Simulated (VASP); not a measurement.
# Hf (Im-3m) in VASP: single point with PBE

Aim: the single point of Hf with PBE.

All numbers are computed with VASP 6.6.1; they aren't measurements. Logs are shortened: lines on timing, memory, paths and dates and some standing lists are left out, and cuts for length are marked.

### 1 The cell of the first run

The structure is cubic, space group Im-3m (No. 229). The conventional cell has a = 3.541 Å, b = 3.541 Å, c = 3.541 Å, α = 90.00°, β = 90.00°, γ = 90.00°. Hf (site symmetry m-3m) has 14 Hf at 3.07 to 3.54 Å within 4.0 Å.

This isn't the form of Hf at room conditions, which is hcp.

### 2 Single point, PBE

Input file INCAR:

```
SYSTEM = Hf
  PREC = Accurate
  ENCUT = 500
  EDIFF = 1E-6
  ISMEAR = 1
  SIGMA = 0.05
  LREAL = .False.
  LASPH = .True.
  NELM = 120
  ALGO = Normal
  ISIF = 2
  LWAVE = .False.
  LCHARG = .False.
  GGA = PE
  NBANDS = 17
  GGA_COMPAT = .False.
```

Input file KPOINTS:

```
regular mesh
0
Gamma
  6 6 6
  0 0 0
```

Input file POSCAR:

```
Hf
1.0
    3.5407336249      0.0000000000      0.0000000000
    0.0000000000      3.5407336249      0.0000000000
    0.0000000000      0.0000000000      3.5407336249
Hf
2
Direct
    0.0000000000      0.0000000000      0.0000000000
    0.5000000000      0.5000000000      0.5000000000
```

Potentials or basis: VASP PAW PBE potentials, release 64 (Hf_pv).

Run with:

```
cat potpaw_PBE.64/Hf_pv/POTCAR > POTCAR
mpirun -np 1 vasp_std > vasp.out
```

OUTCAR:

```text
SYSTEM = Hf
   PREC = Accurate
   ENCUT = 500
   EDIFF = 1E-6
   ISMEAR = 1
   LREAL = .False.
   LASPH = .True.
   NELM = 120
   ISIF = 2
   GGA = PE

 ion  position               nearest neighbor table
   1  0.000  0.000  0.000-   2 3.07   2 3.07   2 3.07   2 3.07   2 3.07   2 3.07   2 3.07   2 3.07

   2  0.500  0.500  0.500-   1 3.07   1 3.07   1 3.07   1 3.07   1 3.07   1 3.07   1 3.07   1 3.07

  LATTYP: Found a simple cubic cell.
 ALAT       =     3.5407336249

  Lattice vectors:

 A1 = (   3.5407336249,   0.0000000000,   0.0000000000)
 A2 = (   0.0000000000,   3.5407336249,   0.0000000000)
 A3 = (   0.0000000000,   0.0000000000,   3.5407336249)

Analysis of symmetry for initial positions (statically):
=====================================================================
 Subroutine PRICEL returns following result:

  LATTYP: Found a body centered cubic cell.
 ALAT       =     3.5407336249

  Lattice vectors:

 A1 = (   1.7703668125,   1.7703668125,  -1.7703668124)
 A2 = (  -1.7703668125,   1.7703668124,   1.7703668124)
 A3 = (   1.7703668125,  -1.7703668124,   1.7703668125)

   2 primitive cells build up your supercell.

 Routine SETGRP: Setting up the symmetry group for a
 simple cubic supercell.

 Subroutine GETGRP returns: Found 48 space group operations
 (whereof 48 operations were pure point group operations)
 out of a pool of 48 trial point group operations.

The static configuration has the point symmetry O_h .

Analysis of symmetry for dynamics (positions and initial velocities):
=====================================================================
 Subroutine PRICEL returns following result:

  LATTYP: Found a body centered cubic cell.
 ALAT       =     3.5407336249

  Lattice vectors:

 A1 = (   1.7703668125,   1.7703668125,  -1.7703668124)
 A2 = (  -1.7703668125,   1.7703668124,   1.7703668124)
 A3 = (   1.7703668125,  -1.7703668124,   1.7703668125)

   2 primitive cells build up your supercell.

 Routine SETGRP: Setting up the symmetry group for a
 simple cubic supercell.

 Subroutine GETGRP returns: Found 48 space group operations
 (whereof 48 operations were pure point group operations)
 out of a pool of 48 trial point group operations.

The dynamic configuration has the point symmetry O_h .

 Subroutine INISYM returns: Found 48 space group operations
 (whereof 48 operations are pure point group operations),
 and found     2 'primitive' translations

----------------------------------------------------------------------------------------

                                     Primitive cell

  volume of cell :      22.1947

  direct lattice vectors                    reciprocal lattice vectors
     1.770366812  1.770366812 -1.770366812     0.282427346  0.282427346  0.000000000
    -1.770366812  1.770366812  1.770366812    -0.000000000  0.282427346  0.282427346
     1.770366812 -1.770366812  1.770366812     0.282427346  0.000000000  0.282427346

  length of vectors
     3.066365267  3.066365267  3.066365267     0.399412583  0.399412583  0.399412583

  position of ions in fractional coordinates (direct lattice)
     0.000000000  0.000000000  0.000000000

  ion indices of the primitive-cell ions
   primitive index   ion index
                 1           1

----------------------------------------------------------------------------------------

 KPOINTS: regular mesh

Automatic generation of k-mesh.
 Grid dimensions read from file:
 generate k-points for:    6    6    6

 Generating k-lattice:

  Cartesian coordinates                     Fractional coordinates (reciprocal lattice)
     0.047071224  0.000000000  0.000000000     0.166666667  0.000000000  0.000000000
     0.000000000  0.047071224  0.000000000     0.000000000  0.166666667  0.000000000
     0.000000000  0.000000000  0.047071224     0.000000000  0.000000000  0.166666667

  Length of vectors
     0.047071224  0.047071224  0.047071224

  Shift w.r.t. Gamma in fractional coordinates (k-lattice)
     0.000000000  0.000000000  0.000000000

 Subroutine IBZKPT returns following result:
 ===========================================

 Found     20 irreducible k-points:

 Following reciprocal coordinates:
            Coordinates               Weight
  0.000000  0.000000  0.000000      1.000000
  0.166667  0.000000  0.000000      6.000000
  0.333333  0.000000  0.000000      6.000000
  0.500000  0.000000  0.000000      3.000000
  0.166667  0.166667  0.000000     12.000000
  0.333333  0.166667  0.000000     24.000000
[... 12 lines left out ...]
  0.500000  0.500000  0.333333      6.000000
  0.500000  0.500000  0.500000      1.000000
   k-points           NKPTS =     20   k-points in BZ     NKDIM =     20   number of bands    NBANDS=     17
   number of dos      NEDOS =    301   number of ions     NIONS =      2
   total plane-waves  NPLWV =  21952
   dimension x,y,z NGX =    28 NGY =   28 NGZ =   28
   dimension x,y,z NGXF=    56 NGYF=   56 NGZF=   56
   ions per type =               2
   NGX,Y,Z   is equivalent  to a cutoff of  13.15, 13.15, 13.15 a.u.
   NGXF,Y,Z  is equivalent  to a cutoff of  26.29, 26.29, 26.29 a.u.
 SYSTEM =  Hf
   PREC   = accura    normal or accurate (medium, high low for compatibility)
   ISTART =      0    job   : 0-new  1-cont  2-samecut
   ICHARG =      2    charge: 1-file 2-atom 10-const
   ISPIN  =      1    spin polarized calculation?
   LNONCOLLINEAR =      F non collinear calculations
   LSORBIT =      F    spin-orbit coupling
   LASPH  =      T    aspherical Exc in radial PAW
   ENCUT  =  500.0 eV  36.75 Ry    6.06 a.u.   6.46  6.46  6.46*2*pi/ulx,y,z
   NELM   =    120;   NELMIN=  2; NELMDL= -5     # of ELM steps
   EDIFF  = 0.1E-05   stopping-criterion for ELM
   LREAL  =      F    real-space projection
   EDIFFG = 0.1E-04   stopping-criterion for IOM
   NSW    =      0    number of steps for IOM
   IBRION =     -1    ionic relax: 0-MD 1-quasi-New 2-CG
   NFREE  =      0    steps in history (QN), initial steepest desc. (CG)
   ISIF   =      2    stress and relaxation
   ISYM   =      2    0-nonsym 1-usesym 2-fastsym
   POTIM  = 0.5000    time-step for ionic-motion
   TEBEG  =    0.0;   TEEND  =   0.0 temperature during run
   PSTRESS=    0.0 pullay stress
   NELECT =      20.0000    total number of electrons
   NUPDOWN=      -1.0000    fix difference up-down
   EMIN   =  10.00;   EMAX   =-10.00  energy-range for DOS
   EFERMI =   0.00;   METHOD = LEGACY
   ISMEAR =     1;   SIGMA  =   0.05  broadening in eV -4-tet -1-fermi 0-gaus
   EFERMI_NEDOS =   21; number of points for ismear=-14 and -15
   IALGO  =     38    algorithm
   IMIX   =      4    mixing-type and parameters
     AMIX     =   0.40;   BMIX     =  1.00
     AMIX_MAG =   1.60;   BMIX_MAG =  1.00
  volume/ion in A,a.u.               =      22.19       149.78
  Fermi-wavevector in a.u.,A,eV,Ry     =   1.255042  2.371685 21.430949  1.575130
  Thomas-Fermi vector in A             =   2.388818
   LORBIT       =      0    0 simple, 1 ext, 2 COOP (PROOUT), +10 PAW based schemes
   GGA     = PE    functional components
   LHFCALC =     F    Hartree Fock is set to
   AEXX    =    0.0000 exact exchange contribution
   IVDW    =     0    specifies the selected vdW correction
   LEPSILON=     F    determine dielectric tensor
   LRPA    =     F    only Hartree local field effects (RPA)
 non-spin polarized calculation
 Methfessel and Paxton  Order N= 1 SIGMA  =   0.05
  energy-cutoff  :      500.00
  volume of cell :       44.39
 maximum number of plane-waves:      1146
 NGX is ok and might be reduce to    28

 number of electron      20.0000002 magnetization

 Free energy of the ion-electron system (eV)
  ---------------------------------------------------
  ext. energy  EPLUGINS =         0.00000000
  ---------------------------------------------------
  free energy    TOTEN  =       -19.48133276 eV

  energy without entropy =      -19.47902553  energy(sigma->0) =      -19.48056368

 E-fermi :   4.5414     XC(G=0): -11.3177

 val. band max:        4.5383499236   @ k =   0.5000   0.0000   0.0000
 cond. band min:       4.5427668667   @ k =   0.3333   0.3333   0.0000
 fundamental gap:      0.0044169431
 Fermi energy:         4.5414100251

 k-point     1 :       0.0000    0.0000    0.0000
  band No.  band energies     occupation
      1     -25.7519      2.00000
      2     -25.7519      2.00000
      3     -25.7519      2.00000
      4     -25.1637      2.00000
      5     -25.1637      2.00000
      6     -25.1637      2.00000
[... 9 lines left out ...]
     16      11.4757      0.00000
     17      11.4757      0.00000

 k-point     2 :       0.1667    0.0000    0.0000
  band No.  band energies     occupation
      1     -25.7506      2.00000
      2     -25.7111      2.00000
      3     -25.7111      2.00000
      4     -25.2445      2.00000
      5     -25.2015      2.00000
      6     -25.2015      2.00000
[... 9 lines left out ...]
     16       9.2776      0.00000
     17      10.5017      0.00000

 k-point     3 :       0.3333    0.0000    0.0000
  band No.  band energies     occupation
      1     -25.7203      2.00000
      2     -25.6004      2.00000
      3     -25.6004      2.00000
      4     -25.4317      2.00000
      5     -25.3059      2.00000
      6     -25.3059      2.00000
[... 9 lines left out ...]
     16       9.1419      0.00000
     17       9.6829      0.00000

 k-point     4 :       0.5000    0.0000    0.0000
  band No.  band energies     occupation
      1     -25.6147      2.00000
      2     -25.6147      2.00000
      3     -25.4516      2.00000
      4     -25.4516      2.00000
      5     -25.4516      2.00000
      6     -25.4516      2.00000
[... 9 lines left out ...]
     16       8.3029      0.00000
     17       9.6624      0.00000

 k-point     5 :       0.1667    0.1667    0.0000
  band No.  band energies     occupation
      1     -25.8160      2.00000
      2     -25.6750      2.00000
      3     -25.6118      2.00000
      4     -25.3856      2.00000
      5     -25.2334      2.00000
      6     -25.1647      2.00000
[... 9 lines left out ...]
     16       8.9980      0.00000
     17      11.7394      0.00000

 k-point     6 :       0.3333    0.1667    0.0000
  band No.  band energies     occupation
      1     -25.8385      2.00000
      2     -25.5948      2.00000
      3     -25.5776      2.00000
      4     -25.4723      2.00000
      5     -25.3224      2.00000
      6     -25.2117      2.00000
[... 9 lines left out ...]
     16       9.6679      0.00000
     17      10.3768      0.00000

 k-point     7 :       0.5000    0.1667    0.0000
  band No.  band energies     occupation
      1     -25.7655      2.00000
      2     -25.7655      2.00000
      3     -25.4479      2.00000
      4     -25.4479      2.00000
      5     -25.3275      2.00000
      6     -25.3275      2.00000
[... 9 lines left out ...]
     16       9.5950      0.00000
     17       9.8099      0.00000

 k-point     8 :       0.3333    0.3333    0.0000
  band No.  band energies     occupation
      1     -25.9418      2.00000
      2     -25.8048      2.00000
      3     -25.5173      2.00000
      4     -25.3698      2.00000
      5     -25.3201      2.00000
      6     -25.1668      2.00000
[... 9 lines left out ...]
     16       9.8996      0.00000
     17      10.9908      0.00000
[... 123 lines left out ...]
      1     -25.8996      2.00000
      2     -25.8996      2.00000
      3     -25.4864      2.00000
      4     -25.4864      2.00000
      5     -25.2329      2.00000
      6     -25.2329      2.00000
[... 9 lines left out ...]
     16       9.7745      0.00000
     17      12.2975      0.00000

 k-point    16 :       0.5000    0.5000    0.1667
  band No.  band energies     occupation
      1     -25.9473      2.00000
      2     -25.9473      2.00000
      3     -25.4739      2.00000
      4     -25.4739      2.00000
      5     -25.2233      2.00000
      6     -25.2233      2.00000
[... 9 lines left out ...]
     16       9.8557      0.00000
     17      12.9898      0.00000

 k-point    17 :       0.3333    0.3333    0.3333
  band No.  band energies     occupation
      1     -25.8290      2.00000
      2     -25.7460      2.00000
      3     -25.7460      2.00000
      4     -25.3580      2.00000
      5     -25.3580      2.00000
      6     -25.2705      2.00000
[... 9 lines left out ...]
     16       9.5118      0.00000
     17      12.0262      0.00000

 k-point    18 :       0.5000    0.3333    0.3333
  band No.  band energies     occupation
      1     -25.8243      2.00000
      2     -25.8243      2.00000
      3     -25.5512      2.00000
      4     -25.5512      2.00000
      5     -25.3089      2.00000
      6     -25.3089      2.00000
[... 9 lines left out ...]
     16       9.7665      0.00000
     17      12.5408      0.00000

 k-point    19 :       0.5000    0.5000    0.3333
  band No.  band energies     occupation
      1     -25.7937      2.00000
      2     -25.7937      2.00000
      3     -25.5477      2.00000
      4     -25.5477      2.00000
      5     -25.3754      2.00000
      6     -25.3754      2.00000
[... 9 lines left out ...]
     16       9.9342      0.00000
     17      11.5774      0.00000

 k-point    20 :       0.5000    0.5000    0.5000
  band No.  band energies     occupation
      1     -25.5841      2.00000
      2     -25.5841      2.00000
      3     -25.5841      2.00000
      4     -25.5841      2.00000
      5     -25.5841      2.00000
      6     -25.5841      2.00000
[... 9 lines left out ...]
     16       9.9744      0.00000
     17      10.3690      0.00000

------------------------ aborting loop because EDIFF is reached ----------------------------------------

  FORCE on cell =-STRESS in cart. coord.  units (eV):
  Direction    XX          YY          ZZ          XY          YZ          ZX
  --------------------------------------------------------------------------------------
  -------------------------------------------------------------------------------------
  Total       -0.1135720     -0.1135720     -0.1135720      0.0000000     -0.0000000      0.0000000
  in kB       -4.0992272     -4.0992272     -4.0992272      0.0000000     -0.0000000      0.0000000
  external PRESSURE =      -4.0992272 kB  Pullay stress =       0.0000000 kB

 VOLUME and BASIS-vectors are now :
 -----------------------------------------------------------------------------
  energy-cutoff  :      500.00
  volume of cell :       44.39
      direct lattice vectors                 reciprocal lattice vectors
     3.540733625  0.000000000  0.000000000     0.282427346  0.000000000  0.000000000
     0.000000000  3.540733625  0.000000000     0.000000000  0.282427346  0.000000000
     0.000000000  0.000000000  3.540733625     0.000000000  0.000000000  0.282427346

 POSITION                                       TOTAL-FORCE (eV/Angst)
 -----------------------------------------------------------------------------------
      0.00000      0.00000      0.00000         0.000000     -0.000000      0.000000
      1.77037      1.77037      1.77037        -0.000000      0.000000     -0.000000
 -----------------------------------------------------------------------------------
    total drift:                                0.000000      0.000000      0.000000

  FREE ENERGIE OF THE ION-ELECTRON SYSTEM (eV)
  ---------------------------------------------------
  free  energy   TOTEN  =       -19.4813327600 eV

  energy  without entropy=      -19.4790255273  energy(sigma->0) =      -19.48056368
```

Wall time 16 s (1 thread of Intel Xeon 8481C, shared host); peak memory 0.16 GiB.

What came out:

```
Free energy            : -19.4813 eV
Pressure               : -0.4 GPa
Band gap on the k mesh : zero (bands 10 and 11 overlap by 2.18 eV)
```

Caveat: spin-orbit coupling is left out, which moves the levels of the heavy elements.
